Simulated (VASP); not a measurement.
# MnFe2N2 (P-3m1) in VASP: a series of runs

Runs on MnFe2N2. Level: PBE. Tasks: single point, relaxation of cell and atoms.

Program: VASP 6.6.1. These are calculated values, not measurements. Logs are shortened: lines on timing, memory, paths and dates and some standing lists are left out, and cuts for length are marked.

### Step 1. The cell of the first run

It takes space group P-3m1 (No. 164, trigonal). Conventional cell: a = 2.900 Å, b = 2.900 Å, c = 6.042 Å, α = 90.00°, β = 90.00°, γ = 120.00°. Within 2.7 Å of Mn (site symmetry -3m) lie 6 N at 2.07 Å and 6 Fe at 2.60 Å. Within 2.5 Å of Fe (site symmetry 3m) lie 3 N at 1.85 Å. Within 2.5 Å of N (site symmetry 3m) lie 3 Fe at 1.85 Å and 3 Mn at 2.07 Å.

### Step 2. Single point, PBE

INCAR reads:

```
SYSTEM = MnFe2N2
  PREC = Accurate
  ENCUT = 520
  EDIFF = 1E-6
  ISMEAR = 0
  SIGMA = 0.1
  LREAL = .False.
  LASPH = .True.
  NELM = 80
  ALGO = Normal
  ISIF = 2
  LWAVE = .False.
  LCHARG = .True.
  GGA = PE
  LELF = .True.
  LVHAR = .True.
  NBANDS = 28
```

KPOINTS reads:

```
regular mesh
0
Gamma
  12 12 6
  0 0 0
```

POSCAR reads:

```
MnFe2N2
1.0
    2.9001885110      0.0000000000      0.0000000000
   -1.4500942555      2.5116369263      0.0000000000
    0.0000000000      0.0000000000      6.0417757574
Mn Fe N
1 2 2
Direct
    0.0000000000      0.0000000000      0.5000000000
    0.6666666667      0.3333333333      0.1699427790
    0.3333333333      0.6666666667      0.8300572210
    0.6666666667      0.3333333333      0.7000784412
    0.3333333333      0.6666666667      0.2999215588
```

Potentials or basis: VASP PAW PBE potentials, release 64 (Mn_pv, Fe, N).

Launch:

```console
> cat potpaw_PBE.64/Mn_pv/POTCAR potpaw_PBE.64/Fe/POTCAR potpaw_PBE.64/N/POTCAR > POTCAR
> mpirun -np 1 vasp_std > vasp.out
```

OUTCAR:

```text
SYSTEM = MnFe2N2
   PREC = Accurate
   ENCUT = 520
   EDIFF = 1E-6
   ISMEAR = 0
   LREAL = .False.
   LASPH = .True.
   NELM = 80
   ISIF = 2
   GGA = PE

 ion  position               nearest neighbor table
   1  0.000  0.000  0.500-   4 2.07   5 2.07   4 2.07   5 2.07   4 2.07   5 2.07   2 2.60   3 2.60
                             3 2.60   2 2.60   2 2.60   3 2.60
   2  0.667  0.333  0.170-   5 1.85   5 1.85   5 1.85   1 2.60   1 2.60   1 2.60   3 2.65   3 2.65
                             3 2.65
   3  0.333  0.667  0.830-   4 1.85   4 1.85   4 1.85   1 2.60   1 2.60   1 2.60   2 2.65   2 2.65
                             2 2.65
   4  0.667  0.333  0.700-   3 1.85   3 1.85   3 1.85   1 2.07   1 2.07   1 2.07
   5  0.333  0.667  0.300-   2 1.85   2 1.85   2 1.85   1 2.07   1 2.07   1 2.07

  LATTYP: Found a hexagonal cell.
 ALAT       =     2.9001885110
 C/A-ratio  =     2.0832355326

  Lattice vectors:

 A1 = (   2.9001885110,   0.0000000000,   0.0000000000)
 A2 = (  -1.4500942555,   2.5116369263,   0.0000000000)
 A3 = (   0.0000000000,   0.0000000000,   6.0417757574)

Analysis of symmetry for initial positions (statically):
=====================================================================
 Subroutine PRICEL returns:
 Original cell was already a primitive cell.

 Routine SETGRP: Setting up the symmetry group for a
 hexagonal supercell.

 Subroutine GETGRP returns: Found 12 space group operations
 (whereof 12 operations were pure point group operations)
 out of a pool of 24 trial point group operations.

The static configuration has the point symmetry D_3d.

Analysis of symmetry for dynamics (positions and initial velocities):
=====================================================================
 Subroutine PRICEL returns:
 Original cell was already a primitive cell.

 Routine SETGRP: Setting up the symmetry group for a
 hexagonal supercell.

 Subroutine GETGRP returns: Found 12 space group operations
 (whereof 12 operations were pure point group operations)
 out of a pool of 24 trial point group operations.

The dynamic configuration has the point symmetry D_3d.

 Subroutine INISYM returns: Found 12 space group operations
 (whereof 12 operations are pure point group operations),
 and found     1 'primitive' translations

----------------------------------------------------------------------------------------

                                     Primitive cell

  volume of cell :      44.0096

  direct lattice vectors                    reciprocal lattice vectors
     2.900188511  0.000000000  0.000000000     0.344805173  0.199073359  0.000000000
    -1.450094256  2.511636926  0.000000000     0.000000000  0.398146718  0.000000000
     0.000000000  0.000000000  6.041775757     0.000000000  0.000000000  0.165514253

  length of vectors
     2.900188511  2.900188511  6.041775757     0.398146718  0.398146718  0.165514253

  position of ions in fractional coordinates (direct lattice)
     0.000000000  0.000000000  0.500000000
     0.666666667  0.333333333  0.169942779
     0.333333333  0.666666667  0.830057221
     0.666666667  0.333333333  0.700078441
     0.333333333  0.666666667  0.299921559

  ion indices of the primitive-cell ions
   primitive index   ion index
                 1           1
                 2           2
                 3           3
                 4           4
                 5           5

----------------------------------------------------------------------------------------

 KPOINTS: regular mesh

Automatic generation of k-mesh.
 Grid dimensions read from file:
 generate k-points for:   12   12    6

 Generating k-lattice:

  Cartesian coordinates                     Fractional coordinates (reciprocal lattice)
     0.028733764  0.016589447  0.000000000     0.083333333  0.000000000  0.000000000
     0.000000000  0.033178893  0.000000000     0.000000000  0.083333333  0.000000000
     0.000000000  0.000000000  0.027585709     0.000000000  0.000000000  0.166666667

  Length of vectors
     0.033178893  0.033178893  0.027585709

  Shift w.r.t. Gamma in fractional coordinates (k-lattice)
     0.000000000  0.000000000  0.000000000

 Subroutine IBZKPT returns following result:
 ===========================================

 Found    100 irreducible k-points:

 Following reciprocal coordinates:
            Coordinates               Weight
  0.000000  0.000000  0.000000      1.000000
  0.083333  0.000000  0.000000      6.000000
  0.166667 -0.000000  0.000000      6.000000
  0.250000  0.000000  0.000000      6.000000
  0.333333  0.000000  0.000000      6.000000
  0.416667 -0.000000  0.000000      6.000000
[... 16 lines left out ...]
  0.166667 -0.000000  0.166667      6.000000
  0.000000  0.166667  0.166667      6.000000
 [... further k-points ...]
   k-points           NKPTS =    100   k-points in BZ     NKDIM =    100   number of bands    NBANDS=     28
   number of dos      NEDOS =    301   number of ions     NIONS =      5
   total plane-waves  NPLWV =  27648
   dimension x,y,z NGX =    24 NGY =   24 NGZ =   48
   dimension x,y,z NGXF=    48 NGYF=   48 NGZF=   96
   ions per type =               1   2   2
   NGX,Y,Z   is equivalent  to a cutoff of  13.76, 13.76, 13.21 a.u.
   NGXF,Y,Z  is equivalent  to a cutoff of  27.51, 27.51, 26.42 a.u.
 SYSTEM =  MnFe2N2
   PREC   = accura    normal or accurate (medium, high low for compatibility)
   ISTART =      0    job   : 0-new  1-cont  2-samecut
   ICHARG =      2    charge: 1-file 2-atom 10-const
   ISPIN  =      1    spin polarized calculation?
   LNONCOLLINEAR =      F non collinear calculations
   LSORBIT =      F    spin-orbit coupling
   LASPH  =      T    aspherical Exc in radial PAW
   ENCUT  =  520.0 eV  38.22 Ry    6.18 a.u.   5.39  5.39 11.23*2*pi/ulx,y,z
   NELM   =     80;   NELMIN=  2; NELMDL= -5     # of ELM steps
   EDIFF  = 0.1E-05   stopping-criterion for ELM
   LREAL  =      F    real-space projection
   EDIFFG = 0.1E-04   stopping-criterion for IOM
   NSW    =      0    number of steps for IOM
   IBRION =     -1    ionic relax: 0-MD 1-quasi-New 2-CG
   NFREE  =      0    steps in history (QN), initial steepest desc. (CG)
   ISIF   =      2    stress and relaxation
   ISYM   =      2    0-nonsym 1-usesym 2-fastsym
   POTIM  = 0.5000    time-step for ionic-motion
   TEBEG  =    0.0;   TEEND  =   0.0 temperature during run
   PSTRESS=    0.0 pullay stress
   NELECT =      39.0000    total number of electrons
   NUPDOWN=      -1.0000    fix difference up-down
   EMIN   =  10.00;   EMAX   =-10.00  energy-range for DOS
   EFERMI =   0.00;   METHOD = LEGACY
   ISMEAR =     0;   SIGMA  =   0.10  broadening in eV -4-tet -1-fermi 0-gaus
   EFERMI_NEDOS =   21; number of points for ismear=-14 and -15
   IALGO  =     38    algorithm
   IMIX   =      4    mixing-type and parameters
     AMIX     =   0.40;   BMIX     =  1.00
     AMIX_MAG =   1.60;   BMIX_MAG =  1.00
  volume/ion in A,a.u.               =       8.80        59.40
  Fermi-wavevector in a.u.,A,eV,Ry     =   1.572463  2.971524 33.642313  2.472640
  Thomas-Fermi vector in A             =   2.673894
   LORBIT       =      0    0 simple, 1 ext, 2 COOP (PROOUT), +10 PAW based schemes
   GGA     = PE    functional components
   LHFCALC =     F    Hartree Fock is set to
   AEXX    =    0.0000 exact exchange contribution
   IVDW    =     0    specifies the selected vdW correction
   LEPSILON=     F    determine dielectric tensor
   LRPA    =     F    only Hartree local field effects (RPA)
 non-spin polarized calculation
 Gauss-broadening in eV      SIGMA  =   0.10
  energy-cutoff  :      520.00
  volume of cell :       44.01
 maximum number of plane-waves:      1235
 NGX is ok and might be reduce to    24
   NGX = 11   NGY = 11   NGZ = 23

 number of electron      39.0000019 magnetization

 Free energy of the ion-electron system (eV)
  ---------------------------------------------------
  ext. energy  EPLUGINS =         0.00000000
  ---------------------------------------------------
  free energy    TOTEN  =       -41.60796534 eV

  energy without entropy =      -41.57294102  energy(sigma->0) =      -41.59045318

 E-fermi :   8.7836     XC(G=0): -13.4843

 val. band max:        8.7782628739   @ k =   0.5000   0.0000   0.5000
 cond. band min:       8.7857306073   @ k =   0.3333   0.0833   0.5000
 fundamental gap:      0.0074677334
 Fermi energy:         8.7835860627

 k-point     1 :       0.0000    0.0000    0.0000
  band No.  band energies     occupation
      1     -39.8224      2.00000
      2     -39.6896      2.00000
      3     -39.6896      2.00000
      4      -9.5185      2.00000
      5      -8.1815      2.00000
      6      -0.2519      2.00000
[... 20 lines left out ...]
     27      12.4590      0.00000
     28      15.2718      0.00000

 k-point     2 :       0.0833    0.0000    0.0000
  band No.  band energies     occupation
      1     -39.8207      2.00000
      2     -39.6991      2.00000
      3     -39.6918      2.00000
      4      -9.4190      2.00000
      5      -8.1403      2.00000
      6      -0.1129      2.00000
[... 20 lines left out ...]
     27      12.3501      0.00000
     28      15.6868      0.00000

 k-point     3 :       0.1667   -0.0000    0.0000
  band No.  band energies     occupation
      1     -39.8163      2.00000
      2     -39.7252      2.00000
      3     -39.6980      2.00000
      4      -9.1373      2.00000
      5      -8.0286      2.00000
      6       0.2765      2.00000
[... 20 lines left out ...]
     27      12.0867      0.00000
     28      16.6155      0.00000

 k-point     4 :       0.2500    0.0000    0.0000
  band No.  band energies     occupation
      1     -39.8102      2.00000
      2     -39.7606      2.00000
      3     -39.7064      2.00000
      4      -8.7241      2.00000
      5      -7.8786      2.00000
      6       0.7700      2.00000
[... 20 lines left out ...]
     27      11.8946      0.00000
     28      17.2144      0.00000

 k-point     5 :       0.3333    0.0000    0.0000
  band No.  band energies     occupation
      1     -39.8044      2.00000
      2     -39.7955      2.00000
      3     -39.7147      2.00000
      4      -8.2684      2.00000
      5      -7.7329      2.00000
      6       0.5672      2.00000
[... 20 lines left out ...]
     27      12.8206      0.00000
     28      17.0283      0.00000

 k-point     6 :       0.4167   -0.0000    0.0000
  band No.  band energies     occupation
      1     -39.8218      2.00000
      2     -39.7993      2.00000
      3     -39.7209      2.00000
      4      -7.8966      2.00000
      5      -7.6327      2.00000
      6       0.0936      2.00000
[... 463 lines left out ...]
      5      -8.1831      2.00000
      6      -0.0279      2.00000
[... 20 lines left out ...]
     27      12.3791      0.00000
     28      15.4921      0.00000

 k-point    22 :       0.0000    0.0833    0.1667
  band No.  band energies     occupation
      1     -39.8207      2.00000
      2     -39.6992      2.00000
      3     -39.6918      2.00000
      4      -9.3890      2.00000
      5      -8.1839      2.00000
      6      -0.0232      2.00000
[... 20 lines left out ...]
     27      12.2907      0.00000
     28      15.5348      0.00000

 k-point    23 :       0.1667   -0.0000    0.1667
  band No.  band energies     occupation
      1     -39.8163      2.00000
      2     -39.7252      2.00000
      3     -39.6980      2.00000
      4      -9.1122      2.00000
      5      -8.0618      2.00000
      6       0.3143      2.00000
[... 20 lines left out ...]
     27      12.1270      0.00000
     28      16.1705      0.00000

 k-point    24 :       0.0000    0.1667    0.1667
  band No.  band energies     occupation
      1     -39.8163      2.00000
      2     -39.7252      2.00000
      3     -39.6980      2.00000
      4      -9.1091      2.00000
      5      -8.0673      2.00000
      6       0.3593      2.00000
[... 20 lines left out ...]
     27      12.1040      0.00000
     28      16.4552      0.00000

 [... further k-points ...]
[... 5 lines left out ...]
  --------------------------------------------------------------------------------------
  -------------------------------------------------------------------------------------
  Total        0.6769099      0.6769099      0.3309162      0.0000000      0.0000000      0.0000000
  in kB       24.6430108     24.6430108     12.0470542      0.0000000      0.0000000      0.0000000
  external PRESSURE =      20.4443586 kB  Pullay stress =       0.0000000 kB

 VOLUME and BASIS-vectors are now :
 -----------------------------------------------------------------------------
  energy-cutoff  :      520.00
  volume of cell :       44.01
      direct lattice vectors                 reciprocal lattice vectors
     2.900188511  0.000000000  0.000000000     0.344805173  0.199073359  0.000000000
    -1.450094256  2.511636926  0.000000000     0.000000000  0.398146718  0.000000000
     0.000000000  0.000000000  6.041775757     0.000000000  0.000000000  0.165514253

 POSITION                                       TOTAL-FORCE (eV/Angst)
 -----------------------------------------------------------------------------------
      0.00000      0.00000      3.02089        -0.000000      0.000000      0.000000
      1.45009      0.83721      1.02676         0.000000      0.000000     -0.126537
     -0.00000      1.67442      5.01502         0.000000     -0.000000      0.126537
      1.45009      0.83721      4.22972         0.000000      0.000000     -0.084584
     -0.00000      1.67442      1.81206        -0.000000      0.000000      0.084584
 -----------------------------------------------------------------------------------
    total drift:                               -0.000000     -0.000000      0.000000

  FREE ENERGIE OF THE ION-ELECTRON SYSTEM (eV)
  ---------------------------------------------------
  free  energy   TOTEN  =       -41.6079653354 eV

  energy  without entropy=      -41.5729410245  energy(sigma->0) =      -41.59045318
```

Run time: 2.6 min. Hardware: 1 thread of AMD EPYC 7R13, shared host; peak memory 0.23 GiB.

Results:

* Free energy: -41.6080 eV
* Pressure: 2.0 GPa
* Largest force: 0.127 eV/Å
* Band gap on the k mesh: zero (an odd number of electrons rules out a gap without spin polarisation)

Forces in eV/Å, atoms in the order of the input:
```
Mn   0.000  0.000  0.000
Fe   0.000  0.000 -0.127
Fe   0.000  0.000  0.127
N    0.000  0.000 -0.085
N    0.000  0.000  0.085
```

Levels at points of the mesh, in eV from the Fermi level:
| k point | band 17 | band 18 | band 19 | band 20 | band 21 | band 22 |
| --- | --- | --- | --- | --- | --- | --- |
| (0.00, 0.00, 0.00) | -1.00 | -0.86 | -0.86 | -0.40 | -0.40 | 0.62 |
| (0.50, 0.00, 0.00) | -0.56 | -0.31 | -0.18 | -0.05 | 0.13 | 0.40 |
| (0.00, 0.00, 0.50) | -1.63 | -1.21 | -1.21 | 0.13 | 0.13 | 1.06 |
| (0.50, 0.00, 0.50) | -0.60 | -0.54 | -0.40 | -0.39 | -0.01 | 0.29 |

Caveat: the run has no spin polarisation. With open d or f shells a metallic result of PBE can be an artefact of self-interaction; +U or a hybrid may open a gap.

[end of part 1 of 3]
